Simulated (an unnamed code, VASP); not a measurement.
# AgI: VASP beside the unnamed code

Contents of POSCAR:

```
AgI
1.0
   -2.3243249430      2.3243249430      3.2907521190
    2.3243249430     -2.3243249430      3.2907521190
    2.3243249430      2.3243249430     -3.2907521190
Ag I
1 1
Direct
    0.2500000000      0.7500000000      0.5000000000
    0.0000000000      0.0000000000      0.0000000000
```

File INCAR.step1:

```
PREC = Accurate
ENCUT = 400
EDIFF = 1E-5
ISMEAR = 0
SIGMA = 0.01
LREAL = False
LASPH = True
NELM = 120
ALGO = Normal
ISIF = 2
LWAVE = True
LCHARG = False
GGA = PE
NBANDS = 16
GGA_COMPAT = False
KPAR = 4
```

File INCAR.step2:

```
PREC = Accurate
ENCUT = 400
EDIFF = 1E-6
ISMEAR = 0
SIGMA = 0.01
LREAL = False
LASPH = True
NELM = 120
ALGO = Normal
ISIF = 2
LWAVE = False
LCHARG = False
GGA = PE
LHFCALC = True
HFSCREEN = 0.2079
PRECFOCK = Normal
ISTART = 1
NBANDS = 16
GGA_COMPAT = False
KPAR = 4
```

The input KPOINTS:

```
regular mesh
0
Gamma
  6 6 6
```

Input for the unnamed code:

```yaml
crystal:
  lattice:
    - [-2.324324943, 2.324324943, 3.290752119]
    - [2.324324943, -2.324324943, 3.290752119]
    - [2.324324943, 2.324324943, -3.290752119]
  atoms:
    - { symbol: Ag, position: [0.25, 0.75, 0.5] }
    - { symbol: I, position: [0.0, 0.0, 0.0] }
kpoints:
  mp_grid: { grid: [6, 6, 6] }
  band_path:
    path:
      - [0.0, 0.0, 0.0]
      - [0.0, 0.0, 0.5]
      - [0.25, 0.25, 0.25]
      - [0.0, 0.5, 0.0]
      - [0.5, 0.5, -0.5]
      - [0.3747220829, 0.6252779171, -0.3747220829]
      - [-0.3747220829, 0.3747220829, 0.3747220829]
      - [-0.2494441657, 0.2494441657, 0.5]
      - [0.5, 0.5, -0.2494441657]
    npoints: 1
hamiltonian:
  xc: hse06
scf:
  occupations: { method: fixed }
  n_extra_bands: 4
output:
  forces: true
  stress: true
  eigenvalues: true
```

Alike in both runs: task single point; functional HSE06; k mesh 6 × 6 × 6; no spin polarisation.

```csv
,VASP,unnamed code
version,VASP 6.6.1,unnamed code
potentials or method,"VASP PAW PBE potentials, release 64 (Ag, I)","plane waves, PAW"
plane-wave cutoff (eV),400,420
occupations,"gaussian, width 0.01 eV",fixed
valence electrons in the cell,18,36
```

The unnamed code gave:

```
gap on the k mesh at the Fermi level (eV) : 2.50
pressure (GPa)                            : 0.5
```

Problem. What did VASP give for the same quantities?

Solution. gap on the k mesh at the Fermi level (eV): 2.47; pressure (GPa): 0.3.

VASP's potentials hold 18 valence electrons a cell and the unnamed code's 36, so a difference there can come from the potentials and not from the codes. The unnamed code's warnings: stress exchange threshold loose, stress scf threshold loose.

Spin-orbit coupling is off throughout.

Run times:

|  | VASP | unnamed code |
| --- | --- | --- |
| wall time | not given | 77 s |
| run on | 4 cores (one MPI rank each) | 2 threads |
| processor | Intel Xeon Platinum 8375C (Ice Lake) | Intel Xeon 6975P-C (Granite Rapids) |
| launch command | `mpirun -np 4 vasp_std > vasp.out` | `dft run input.yaml --threads 2 --pin off --max-ram 2211MiB --backend cpu --events-out ev --progress --plain --runs-dir out` |

Each run was timed once on a host shared with other jobs, which can slow it. A run may also have computed things that aren't shown. The unnamed code was a development build. These times show the scale of the cost.
